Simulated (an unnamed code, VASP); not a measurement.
**One calculation of Ga2O3, two programs**

```
Ga O
1.0
     6.22743   -1.54176    0.01149
     6.22743    1.54176    0.01149
    -1.40272    0.00000    5.70769
Ga O
4 6
Direct
  0.08991 0.08991 0.79472
  0.91009 0.91009 0.20528
  0.65850 0.65850 0.31420
  0.34150 0.34150 0.68580
  0.16349 0.16349 0.10921
  0.83651 0.83651 0.89079
  0.17370 0.17370 0.56436
  0.82630 0.82630 0.43564
  0.49602 0.49602 0.25668
  0.50398 0.50398 0.74332
```

Alike in both runs: task relaxation of cell and atoms; functional LDA; k mesh 10 × 10 × 6; occupations gaussian, width 0.02 eV; no spin polarisation.

|  | VASP | unnamed code |
| --- | --- | --- |
| version | VASP 6.6.1 | unnamed code |
| potentials or method | VASP PAW LDA potentials, release 64 (Ga_d, O) | scalar-relativistic, plane waves, PAW |
| plane-wave cutoff (eV) | 600 | 420 |
| valence electrons in the cell | 88 | 88 |

|  | VASP | unnamed code | unnamed code less VASP |
| --- | --- | --- | --- |
| gap on the k mesh at the Fermi level, each at its own relaxed structure (eV) | 2.44 | 2.50 | +0.053 |
| relaxed volume (Å³/atom) | 10.28 | 10.22 | -0.060 |
| relaxed length of the cell vector where the two differ most in proportion (Å) | 5.763 | 5.751 | -0.0113 |

LDA's correlation is that of Perdew and Zunger in VASP and of Perdew and Wang (1992) in the unnamed code.

Cost of the runs:

|  | VASP | unnamed code |
| --- | --- | --- |
| wall time | not given | 34 s |
| run on | 4 cores (one MPI rank each) | 8 threads |
| processor | Intel Xeon 6975P-C (Granite Rapids) | not recorded |
| launch command | `mpirun -np 4 vasp_std > vasp.out` | `dft run input.yaml --threads 8 --pin off --max-ram 22528MiB --backend cpu --events-out ev --progress --plain --runs-dir out` |

Each time is that of a single run on a shared host, so it is rough. The unnamed code's time covers its whole relaxation, of 9 steps. The unnamed code was a development build. These times show the scale of the cost.
